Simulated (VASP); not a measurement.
# CsH in VASP: relaxation of the atoms with PBEsol

Aim: the relaxation of the atoms of CsH with PBEsol.

All numbers are computed with VASP 6.6.1; they aren't measurements. Logs are shortened: lines on timing, memory, paths and dates and some standing lists are left out, and cuts for length are marked.

### Step 1. The cell of the first run

The cell holds a slab with vacuum, 4 atoms: a = 4.420 Å, b = 6.250 Å, c = 18.210 Å, α = 90.00°, β = 90.00°, γ = 90.00°.

### Step 2. Relaxation of the atoms, PBEsol

INCAR

```
  PREC = Accurate
  ENCUT = 520
  EDIFF = 1E-6
  ISMEAR = -1
  SIGMA = 0.02
  LREAL = F
  LASPH = T
  NELM = 60
  ALGO = Normal
  ISIF = 2
  LWAVE = F
  LCHARG = F
  LDIPOL = T
  IDIPOL = 3
  DIPOL = 0.5 0.5 0.500
  GGA = PS
  IBRION = 2
  NSW = 32
  EDIFFG = -0.01
```

KPOINTS

```
Automatic mesh
0
Gamma
  7 5 1
```

POSCAR

```
CsH
1.0
    4.4196356466      0.0000000000      0.0000000000
    0.0000000000      6.2503086722      0.0000000000
    0.0000000000      0.0000000000     18.2098000000
Cs H
2 2
Direct
    0.2500000000      0.0000000000      0.4421416276
    0.7500000000      0.5000000000      0.5578579024
    0.2500000000      0.5000000000      0.4593661583
    0.7500000000      0.0000000000      0.5406343117
```

Potentials or basis: VASP PAW PBE potentials, release 64 (Cs_sv, H).

The run is started by

```
$ cat potpaw_PBE.64/Cs_sv/POTCAR potpaw_PBE.64/H/POTCAR > POTCAR
$ mpirun -np 1 vasp_std > vasp.out
```

OUTCAR:

```text
PREC = Accurate
   ENCUT = 520
   EDIFF = 1E-6
   ISMEAR = -1
   LREAL = F
   LASPH = T
   NELM = 60
   ISIF = 2
   GGA = PS
   IBRION = 2
   NSW = 32
   EDIFFG = -0.01

 ion  position               nearest neighbor table
   1  0.250  0.000  0.442-
   2  0.750  0.500  0.558-
   3  0.250  0.500  0.459-
   4  0.750  0.000  0.541-

  LATTYP: Found a simple orthorhombic cell.
 ALAT       =     4.4196356466
 B/A-ratio  =     1.4142135624
 C/A-ratio  =     4.1202038937

  Lattice vectors:

 A1 = (   4.4196356466,   0.0000000000,   0.0000000000)
 A2 = (   0.0000000000,   6.2503086722,   0.0000000000)
 A3 = (   0.0000000000,   0.0000000000,  18.2098000000)

Analysis of symmetry for initial positions (statically):
=====================================================================
 Subroutine PRICEL returns:
 Original cell was already a primitive cell.

 Routine SETGRP: Setting up the symmetry group for a
 simple orthorhombic supercell.

 Subroutine GETGRP returns: Found  8 space group operations
 (whereof  2 operations were pure point group operations)
 out of a pool of  8 trial point group operations.

The static configuration has the point symmetry C_1h.
 The point group associated with its full space group is D_2h.

Analysis of symmetry for dynamics (positions and initial velocities):
=====================================================================
 Subroutine PRICEL returns:
 Original cell was already a primitive cell.

 Routine SETGRP: Setting up the symmetry group for a
 simple orthorhombic supercell.

 Subroutine GETGRP returns: Found  8 space group operations
 (whereof  2 operations were pure point group operations)
 out of a pool of  8 trial point group operations.

The dynamic configuration has the point symmetry C_1h.
 The point group associated with its full space group is D_2h.

 Subroutine INISYM returns: Found  8 space group operations
 (whereof  2 operations are pure point group operations),
 and found     1 'primitive' translations

----------------------------------------------------------------------------------------

                                     Primitive cell

  volume of cell :     503.0291

  direct lattice vectors                    reciprocal lattice vectors
     4.419635647  0.000000000  0.000000000     0.226262995  0.000000000  0.000000000
     0.000000000  6.250308672  0.000000000     0.000000000  0.159992098  0.000000000
     0.000000000  0.000000000 18.209800000     0.000000000  0.000000000  0.054915485

  length of vectors
     4.419635647  6.250308672 18.209800000     0.226262995  0.159992098  0.054915485

  position of ions in fractional coordinates (direct lattice)
     0.250000000  0.000000000  0.442141628
     0.750000000  0.500000000  0.557857902
     0.250000000  0.500000000  0.459366158
     0.750000000  0.000000000  0.540634312

  ion indices of the primitive-cell ions
   primitive index   ion index
                 1           1
                 2           2
                 3           3
                 4           4

----------------------------------------------------------------------------------------

 KPOINTS: Automatic mesh

Automatic generation of k-mesh.
 Grid dimensions read from file:
 generate k-points for:    7    5    1

 Generating k-lattice:

  Cartesian coordinates                     Fractional coordinates (reciprocal lattice)
     0.032323285  0.000000000  0.000000000     0.142857143  0.000000000  0.000000000
     0.000000000  0.031998420  0.000000000     0.000000000  0.200000000  0.000000000
     0.000000000  0.000000000  0.054915485     0.000000000  0.000000000  1.000000000

  Length of vectors
     0.032323285  0.031998420  0.054915485

  Shift w.r.t. Gamma in fractional coordinates (k-lattice)
     0.000000000  0.000000000  0.000000000

 Subroutine IBZKPT returns following result:
 ===========================================

 Found     12 irreducible k-points:

 Following reciprocal coordinates:
            Coordinates               Weight
  0.000000  0.000000  0.000000      1.000000
  0.142857  0.000000  0.000000      2.000000
  0.285714  0.000000  0.000000      2.000000
  0.428571  0.000000  0.000000      2.000000
  0.000000  0.200000  0.000000      2.000000
  0.142857  0.200000  0.000000      4.000000
  0.285714  0.200000  0.000000      4.000000
  0.428571  0.200000  0.000000      4.000000
  0.000000  0.400000  0.000000      2.000000
  0.142857  0.400000  0.000000      4.000000
  0.285714  0.400000  0.000000      4.000000
  0.428571  0.400000  0.000000      4.000000
   k-points           NKPTS =     12   k-points in BZ     NKDIM =     12   number of bands    NBANDS=     14
   number of dos      NEDOS =    301   number of ions     NIONS =      4
   total plane-waves  NPLWV = 241920
   dimension x,y,z NGX =    36 NGY =   48 NGZ =  140
   dimension x,y,z NGXF=    72 NGYF=   96 NGZF=  280
   ions per type =               2   2
   NGX,Y,Z   is equivalent  to a cutoff of  13.54, 12.77, 12.78 a.u.
   NGXF,Y,Z  is equivalent  to a cutoff of  27.08, 25.53, 25.56 a.u.
 SYSTEM =  unknown system
   PREC   = accura    normal or accurate (medium, high low for compatibility)
   ISTART =      0    job   : 0-new  1-cont  2-samecut
   ICHARG =      2    charge: 1-file 2-atom 10-const
   ISPIN  =      1    spin polarized calculation?
   LNONCOLLINEAR =      F non collinear calculations
   LSORBIT =      F    spin-orbit coupling
   LASPH  =      T    aspherical Exc in radial PAW
   ENCUT  =  520.0 eV  38.22 Ry    6.18 a.u.   8.22 11.62 33.86*2*pi/ulx,y,z
   NELM   =     60;   NELMIN=  2; NELMDL= -5     # of ELM steps
   EDIFF  = 0.1E-05   stopping-criterion for ELM
   LREAL  =      F    real-space projection
   EDIFFG = -.1E-01   stopping-criterion for IOM
   NSW    =     32    number of steps for IOM
   IBRION =      2    ionic relax: 0-MD 1-quasi-New 2-CG
   NFREE  =      1    steps in history (QN), initial steepest desc. (CG)
   ISIF   =      2    stress and relaxation
   ISYM   =      2    0-nonsym 1-usesym 2-fastsym
   POTIM  = 0.5000    time-step for ionic-motion
   TEBEG  =    0.0;   TEEND  =   0.0 temperature during run
   PSTRESS=    0.0 pullay stress
   NELECT =      20.0000    total number of electrons
   NUPDOWN=      -1.0000    fix difference up-down
   EMIN   =  10.00;   EMAX   =-10.00  energy-range for DOS
   EFERMI =   0.00;   METHOD = LEGACY
   ISMEAR =    -1;   SIGMA  =   0.02  broadening in eV -4-tet -1-fermi 0-gaus
   EFERMI_NEDOS =   21; number of points for ismear=-14 and -15
   IALGO  =     38    algorithm
   IMIX   =      4    mixing-type and parameters
     AMIX     =   0.40;   BMIX     =  1.00
     AMIX_MAG =   1.60;   BMIX_MAG =  1.00
  volume/ion in A,a.u.               =     125.76       848.65
  Fermi-wavevector in a.u.,A,eV,Ry     =   0.558754  1.055892  4.247817  0.312206
  Thomas-Fermi vector in A             =   1.593911
   LORBIT       =      0    0 simple, 1 ext, 2 COOP (PROOUT), +10 PAW based schemes
   GGA     = PS    functional components
   LHFCALC =     F    Hartree Fock is set to
   AEXX    =    0.0000 exact exchange contribution
   IVDW    =     0    specifies the selected vdW correction
   LEPSILON=     F    determine dielectric tensor
   LRPA    =     F    only Hartree local field effects (RPA)
 conjugate gradient relaxation of ions
 non-spin polarized calculation
  energy-cutoff  :      520.00
  volume of cell :      503.03
 maximum number of plane-waves:     13564
 NGX is ok and might be reduce to    36
   NGX = 17   NGY = 23   NGZ = 67

 number of electron      19.9999997 magnetization

 dipolmoment           0.000000      0.000000      0.000086 electrons x Angstroem

 Free energy of the ion-electron system (eV)
  ---------------------------------------------------
  ext. energy  EPLUGINS =         0.00000000
  ---------------------------------------------------
  free energy    TOTEN  =        -8.54001681 eV

  energy without entropy =       -8.54001681  energy(sigma->0) =       -8.54001681

 E-fermi :  -1.9120     XC(G=0):  -2.4188

 val. band max:       -2.3553576856   @ k =   0.4286   0.4000   0.0000
 cond. band min:      -0.0281738039   @ k =   0.0000   0.0000   0.0000
 fundamental gap:      2.3271838817
 Fermi energy:        -1.9119990624

 k-point     1 :       0.0000    0.0000    0.0000
  band No.  band energies     occupation
      1     -23.8189      2.00000
      2     -23.7478      2.00000
      3     -10.7946      2.00000
      4     -10.7838      2.00000
      5     -10.6377      2.00000
      6     -10.4765      2.00000
      7     -10.3253      2.00000
      8     -10.3047      2.00000
      9      -3.2989      2.00000
     10      -2.8586      2.00000
     11      -0.0282      0.00000
     12       0.2889      0.00000
     13       1.0155      0.00000
     14       1.2409      0.00000

 k-point     2 :       0.1429    0.0000    0.0000
  band No.  band energies     occupation
      1     -23.8092      2.00000
      2     -23.7450      2.00000
      3     -10.7876      2.00000
      4     -10.7520      2.00000
      5     -10.6550      2.00000
      6     -10.5483      2.00000
      7     -10.4060      2.00000
      8     -10.3372      2.00000
      9      -3.1695      2.00000
     10      -2.8117      2.00000
     11       0.1742      0.00000
     12       0.3530      0.00000
     13       1.2638      0.00000
     14       1.2998      0.00000
[... 139 lines left out ...]
      1     -23.7695      2.00000
      2     -23.7557      2.00000
      3     -10.8829      2.00000
      4     -10.8809      2.00000
      5     -10.6903      2.00000
      6     -10.6364      2.00000
      7     -10.4111      2.00000
      8     -10.3741      2.00000
      9      -2.4514      2.00000
     10      -2.3872      2.00000
     11       0.7094      0.00000
     12       0.8967      0.00000
     13       1.2207      0.00000
     14       1.4661      0.00000

 k-point    12 :       0.4286    0.4000    0.0000
  band No.  band energies     occupation
      1     -23.7536      2.00000
      2     -23.7486      2.00000
      3     -11.0059      2.00000
      4     -11.0031      2.00000
      5     -10.6406      2.00000
      6     -10.6243      2.00000
      7     -10.4276      2.00000
      8     -10.4150      2.00000
      9      -2.3692      2.00000
     10      -2.3554      2.00000
     11       0.7243      0.00000
     12       0.8524      0.00000
     13       1.7715      0.00000
     14       1.8900      0.00000

------------------------ aborting loop because EDIFF is reached ----------------------------------------

 vacuum level on the upper side and lower side of the slab       (xc-potential included)        -0.082        -0.082

  FORCE on cell =-STRESS in cart. coord.  units (eV):
  Direction    XX          YY          ZZ          XY          YZ          ZX
  --------------------------------------------------------------------------------------
  -------------------------------------------------------------------------------------
  Total        1.0690131     -1.2844235     -0.0063159     -0.0000000      0.0000000      0.0000000
  in kB        3.4048699     -4.0909644     -0.0201165     -0.0000000      0.0000000      0.0000000
  external PRESSURE =      -0.2354037 kB  Pullay stress =       0.0000000 kB

 VOLUME and BASIS-vectors are now :
 -----------------------------------------------------------------------------
  energy-cutoff  :      520.00
  volume of cell :      503.03
      direct lattice vectors                 reciprocal lattice vectors
     4.419635647  0.000000000  0.000000000     0.226262995  0.000000000  0.000000000
     0.000000000  6.250308672  0.000000000     0.000000000  0.159992098  0.000000000
     0.000000000  0.000000000 18.209800000     0.000000000  0.000000000  0.054915485

 POSITION                                       TOTAL-FORCE (eV/Angst)
 -----------------------------------------------------------------------------------
      1.10491      0.00000      8.05131        -0.000000     -0.000000     -0.009148
      3.31473      3.12515     10.15848         0.000000      0.000000      0.009148
      1.10491      3.12515      8.36497        -0.000000      0.000000     -0.002906
      3.31473      0.00000      9.84484        -0.000000      0.000000      0.002906
 -----------------------------------------------------------------------------------
    total drift:                               -0.000000      0.000000      0.006879

  FREE ENERGIE OF THE ION-ELECTRON SYSTEM (eV)
  ---------------------------------------------------
  free  energy   TOTEN  =        -8.5400168132 eV

  energy  without entropy=       -8.5400168131  energy(sigma->0) =       -8.54001681

 reached required accuracy - stopping structural energy minimisation

 vacuum level on the upper side and lower side of the slab         0.702         0.701
```

It took 4 min on 1 thread of Intel Xeon 8259CL, shared host; peak memory 0.55 GiB.

Results:

```yaml
Free_energy: -8.5400 eV
Largest_force_after_relaxing: 0.009 eV/Å
Band_gap_on_the_k_mesh: 2.33 eV (least direct gap 2.76 eV)
```

Forces in eV/Å, atoms in the order of the input:
```
Cs   0.000  0.000 -0.009
Cs   0.000  0.000  0.009
H    0.000  0.000 -0.003
H    0.000  0.000  0.003
```

Final structure:
```
Cs H
1.0
     4.41964    0.00000    0.00000
     0.00000    6.25031    0.00000
     0.00000    0.00000   18.20980
Cs H
2 2
Cartesian
  1.1049 0.0000 8.0513
  3.3147 3.1252 10.1585
  1.1049 3.1252 8.3650
  3.3147 0.0000 9.8448
```

Caveat: the relaxation stopped at its first step, so nothing moved; the PAW data sets were made with another functional, which shifts forces and pressure a little; spin-orbit coupling is left out, which moves the levels of the heavy elements.
